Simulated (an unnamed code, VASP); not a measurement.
## ZnO in VASP and in the unnamed code

INCAR

```
SYSTEM = ZnO
PREC = Accurate ; ENCUT = 1340
EDIFF = 1E-6 ; ISMEAR = 0
SIGMA = 0.05 ; LREAL = .False.
LASPH = .True. ; NELM = 120
ALGO = Normal ; ISIF = 2
LWAVE = .False. ; LCHARG = .False.
GGA = PS ; NBANDS = 26
GGA_COMPAT = .False.
```

The input KPOINTS:

```
regular mesh
0
Gamma
  9 9 6
  0 0 0
```

The input POSCAR:

```
ZnO
1.0
    3.3219642457      0.0000000000      0.0000000000
   -1.6609821228      2.8769054272      0.0000000000
    0.0000000000      0.0000000000      4.9334491013
Zn O
2 2
Direct
    0.3333333333      0.6666666667      0.0015754469
    0.6666666667      0.3333333333      0.5015754469
    0.3333333333      0.6666666667      0.3503636909
    0.6666666667      0.3333333333      0.8503636909
```

Input for the unnamed code:

```yaml
crystal:
  lattice:
    - [3.3219642457, 0.0, 0.0]
    - [-1.6609821228, 2.8769054272, 0.0]
    - [0.0, 0.0, 4.9334491013]
  atoms:
    - { symbol: Zn, position: [0.3333333333, 0.6666666667, 0.0015754469] }
    - { symbol: Zn, position: [0.6666666667, 0.3333333333, 0.5015754469] }
    - { symbol: O, position: [0.3333333333, 0.6666666667, 0.3503636909] }
    - { symbol: O, position: [0.6666666667, 0.3333333333, 0.8503636909] }
basis:
  ecutwfc: 520.0
kpoints:
  mp_grid: { grid: [9, 9, 6] }
hamiltonian:
  xc: pbesol
  pseudopotentials: { kind: paw, paw: { folder: soft_1 } }
scf:
  occupations: { method: gaussian, width: 0.05 }
output:
  forces: true
  stress: true
  eigenvalues: true
```

Alike in both runs: task single point; functional PBEsol; k mesh 9 × 9 × 6; occupations gaussian, width 0.05 eV; no spin polarisation.

|  | VASP | unnamed code |
| --- | --- | --- |
| version | VASP 6.6.1 | unnamed code |
| potentials or method | VASP PAW PBE potentials, release 64 (Zn, O_h) | scalar-relativistic, plane waves, PAW |
| plane-wave cutoff (eV) | 1340 | 520 |
| valence electrons in the cell | 36 | 36 |

|  | VASP | unnamed code | unnamed code less VASP |
| --- | --- | --- | --- |
| gap on the k mesh at the Fermi level (eV) | 0.75 | 0.74 | -0.008 |
| least direct gap on the mesh (eV) | 0.75 | 0.74 | -0.008 |
| pressure (GPa) | 10.5 | 9.6 | -0.96 |
| traceless stress, the component that is largest in VASP (GPa) | 36.39 | 35.22 | -1.162 |
| rms of the force components (eV/Å) | 2.248 | 2.174 | -0.0739 |

VASP's potentials were made for PBE, not for PBEsol, and the unnamed code warns of the same on its side. Atom by atom the forces differ by 0.074 eV/Å (rms over components).

Run times:

- unnamed code: 16 s of wall time on 1 thread of an Arm Neoverse N1, started by `dft run input.yaml --threads 1 --pin off --max-ram 2048MiB --backend cpu --events-out ev --progress --plain --runs-dir out`.

Each run was timed once on a shared host, so it is rough. A time includes anything else that the run computed. The unnamed code was a development build.
